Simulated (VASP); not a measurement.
Runs of VASP 6.6.1 on Pd2PtS3. The structure is that of space group P6/mmm (No. 191), or close to it. The cells are those of the table. The cell was generated, and may not be a known phase.

```tsv
task	spin	cell	k mesh	cutoff (eV)	gap on the mesh (eV)	pressure (GPa)	relaxed volume (Å³/atom)
single point	off	a = 4.740, b = 4.740, c = 4.872 Å, angles 90.0, 90.0, 120.0°, 6 atoms	6 × 6 × 2	520	none	-0.1	-
single point	off	a = 4.895, b = 4.895, c = 4.668 Å, angles 90.0, 90.0, 120.0°, 6 atoms	6 × 6 × 4	520	none	-0.2	-
relaxation of cell and atoms	off	relaxed from a = 4.740, b = 4.740, c = 4.872 Å, angles 90.0, 90.0, 120.0°, 6 atoms	6 × 6 × 4	600	-	-0.1	(a)
single point	off	a = 4.521, b = 4.521, c = 8.023 Å, angles 90.0, 90.0, 120.0°, 6 atoms	6 × 6 × 2	520	none	-1.9	-
relaxation of cell and atoms	off	relaxed from a = 4.521, b = 4.521, c = 8.023 Å, angles 90.0, 90.0, 120.0°, 6 atoms	6 × 6 × 2	600	none	0.0	15.79
single point	collinear	a = 4.521, b = 4.521, c = 8.023 Å, angles 90.0, 90.0, 120.0°, 6 atoms	6 × 6 × 2	520	none	-1.9	-
single point	off	a = 4.891, b = 4.891, c = 4.678 Å, angles 90.0, 90.0, 120.0°, 6 atoms	12 × 12 × 8	520	none	-0.2	-
```

Alike in all rows: level PBE; potentials or basis VASP PAW PBE potentials, release 64 (Pd, Pt, S); smearing gaussian 0.1 eV.

**Question.** Fill in the values left out.

**Answer.** (a) 16.12.

Caveats: some runs use coarse meshes; spin-orbit coupling is left out, which moves the levels of the heavy elements; the highest band is partly filled, so the run has too few bands (at least some runs); the volume moved by over 15 % at a fixed basis, so the end points are rough (at least some runs).

A k mesh can miss the band edges, and the runs leave out spin-orbit coupling on Pd, Pt.

A gap of «none» marks levels without a gap at the run's occupations.

Wall times with 6 atoms in the input: PBE single point (5 runs), 43 s to 3.9 min each; PBE cell relaxation (2 runs), 3.7 to 12 min each. They ran on one MPI rank of AMD EPYC 7R13 (Zen 3). Launch command: `mpirun -np 1 vasp_std > vasp.out`. The times give a sense of scale, and aren't a controlled comparison. The hosts were shared, so the times are rough.
